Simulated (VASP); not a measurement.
A run of VASP 6.6.1 is set up as follows.

File INCAR:

```
SYSTEM = TlS
PREC = Accurate
ENCUT = 520
EDIFF = 1E-7
ISMEAR = 1
SIGMA = 0.1
LREAL = .False.
LASPH = .True.
NELM = 60
ALGO = Normal
ISIF = 2
LWAVE = .False.
LCHARG = .False.
NBANDS = 16
```

The input KPOINTS:

```
Automatic mesh
0
Gamma
  8 8 8
  0 0 0
```

POSCAR

```
TlS
1.0
    3.4034756806      0.0000000000      0.0000000000
    0.0000000000      3.4034756806      0.0000000000
    0.0000000000      0.0000000000      3.4034756806
Tl S
1 1
Direct
    0.5000000000      0.5000000000      0.5000000000
    0.0000000000      0.0000000000      0.0000000000
```

Potentials or basis: VASP PAW LDA potentials, release 64 (Tl_d, S).

The run is started by

```sh
$ cat potpaw_LDA.64/Tl_d/POTCAR potpaw_LDA.64/S/POTCAR > POTCAR
$ mpirun -np 1 vasp_std > vasp.out
```

Problem. Estimate the band gap on the k mesh.

Solution. Zero (an odd number of electrons rules out a gap without spin polarisation).

Problem. What does it give for the pressure?

Solution. 5.0 GPa.

Caveat: the cell stands under pressure; spin-orbit coupling is left out, which moves the levels of the heavy elements; an odd number of electrons without spin polarisation forces a metal; a magnetic or distorted state may lie lower.

Time and hardware: the LDA single point behind this (2 atoms in its input) took 19 s of wall time on one MPI rank of Intel Xeon 8481C. The host was shared, so the time is rough.
